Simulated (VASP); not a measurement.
A run of VASP 6.6.1:

INCAR

```
PREC = Accurate ; ENCUT = 400
EDIFF = 1E-6 ; ISMEAR = 1
SIGMA = 0.1 ; LREAL = False
LASPH = True ; NELM = 120
ALGO = Normal ; ISIF = 2
LWAVE = False ; LCHARG = False
LDIPOL = True ; IDIPOL = 3
DIPOL = 0.5 0.5 0.664 ; GGA = PE
NBANDS = 14 ; GGA_COMPAT = False
NELMDL = -8
```

Contents of KPOINTS:

```
Automatic mesh
0
Gamma
  18 18 1
```

The input POSCAR:

```
Al
1.0
    3.0028735209      0.0000000000      0.0000000000
    0.0000000000      3.0028735209      0.0000000000
    0.0000000000      0.0000000000     26.0044829957
Al
4
Direct
    0.0000000000      0.0000000000      0.5522015824
    0.5000000000      0.5000000000      0.6262077684
    0.0000000000      0.0000000000      0.7005915882
    0.5000000000      0.5000000000      0.7760673018
```

Potentials or basis: VASP PAW PBE potentials, release 64 (Al).

Launch:

```console
$ cat potpaw_PBE.64/Al/POTCAR > POTCAR
$ mpirun -np 1 vasp_std > vasp.out
```

Hardware: 1 thread of Intel(R) Xeon(R) Processor (Emerald Rapids) (shared host).

Task: How long does it take, and how much memory?

Result: Wall time 3.3 min on 1 thread of Intel(R) Xeon(R) Processor (Emerald Rapids), on a shared host, peak memory 0.3 GiB. Counts: scf iterations 24, k points 55.
